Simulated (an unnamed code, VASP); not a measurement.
# MgSe: VASP beside the unnamed code

```
Mg Se
1.0
     0.00000    2.97354    2.97354
     2.97354    0.00000    2.97354
     2.97354    2.97354    0.00000
Mg Se
1 1
Cartesian
  0.0000 0.0000 0.0000
  1.4868 1.4868 1.4868
```

Alike in both runs: task single point; functional HSE06; k mesh 4 × 4 × 4; no spin polarisation.

```csv
,VASP,unnamed code
version,VASP 6.6.1,unnamed code
potentials or method,"VASP PAW PBE potentials, release 64 (Mg, Se)","plane waves, PAW"
plane-wave cutoff (eV),520,420
occupations,"gaussian, width 0.01 eV",fixed
valence electrons in the cell,8,26
```

|  | VASP | unnamed code | unnamed code less VASP |
| --- | --- | --- | --- |
| gap on the k mesh at the Fermi level (eV) | 3.61 | 3.63 | +0.015 |
| pressure (GPa) | 0.0 | 0.3 | +0.22 |

VASP's potentials hold 8 valence electrons a cell and the unnamed code's 26, so a difference there can come from the potentials and not from the codes. The unnamed code's warnings: stress exchange threshold loose, stress scf threshold loose.

The k mesh is coarse, so the values compare programs but aren't converged.

Time and hardware:

|  | VASP | unnamed code |
| --- | --- | --- |
| wall time | not given | 9.9 s |
| run on | 1 core | 4 threads |
| processor | Intel Xeon 6975P-C (Granite Rapids) | Arm Neoverse V1 |
| launch command | `mpirun -np 1 vasp_std > vasp.out` | `dft run input.yaml --threads 4 --pin off --max-ram 3686MiB --backend cpu --events-out ev --progress --plain --runs-dir out` |

Each run was timed once on a host shared with other jobs, which can slow it. A time includes anything else that the run computed. The unnamed code was a development build. These times show the scale of the cost.
